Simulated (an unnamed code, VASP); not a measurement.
**Two plane-wave programs on InO2**

```
CELL_PARAMETERS angstrom
3.61181 0.00000 0.00000
0.00000 3.61181 0.00000
0.00000 0.00000 3.72244
ATOMIC_POSITIONS crystal
In 0.00000 0.00000 0.50000
O 0.00000 0.50000 0.50000
O 0.50000 0.00000 0.50000
```

Alike in both runs: task relaxation of cell and atoms; functional PBE; k mesh 6 × 6 × 6; occupations gaussian, width 0.1 eV; no spin polarisation.

|  | VASP | unnamed code |
| --- | --- | --- |
| version | VASP 6.6.1 | unnamed code |
| potentials or method | VASP PAW PBE potentials, release 64 (In_d, O_h) | scalar-relativistic, plane waves, PAW |
| plane-wave cutoff (eV) | 1340 | 420 |
| valence electrons in the cell | 25 | 25 |

The unnamed code gave:

| Item | Value |
| --- | --- |
| gap on the k mesh at the Fermi level, each at its own relaxed structure (eV) | none |
| relaxed volume (Å³/atom) | 25.74 |
| relaxed length of the cell vector where the two differ most in proportion (Å) | 4.747 |

Task: Which values does VASP return?

Result: gap on the k mesh at the Fermi level, each at its own relaxed structure (eV): none; relaxed volume (Å³/atom): 25.69; relaxed length of the cell vector where the two differ most in proportion (Å): 4.724.

A gap of «none» marks a metal or a gap that the smearing closes.

Noted on VASP's run: the volume moved by over 15 %.

How long it took:

- unnamed code: 79 s of wall time on 1 thread of an Intel Xeon at 2.5 GHz (Skylake/Cascade Lake), started by `dft run input.yaml --threads 1 --pin off --max-ram 2560MiB --backend cpu --events-out ev --progress --plain --runs-dir out`.

Each run was timed once on a shared host, so it is rough. The unnamed code's time covers its whole relaxation, of 15 steps. The unnamed code was a development build. These times show the scale of the cost.
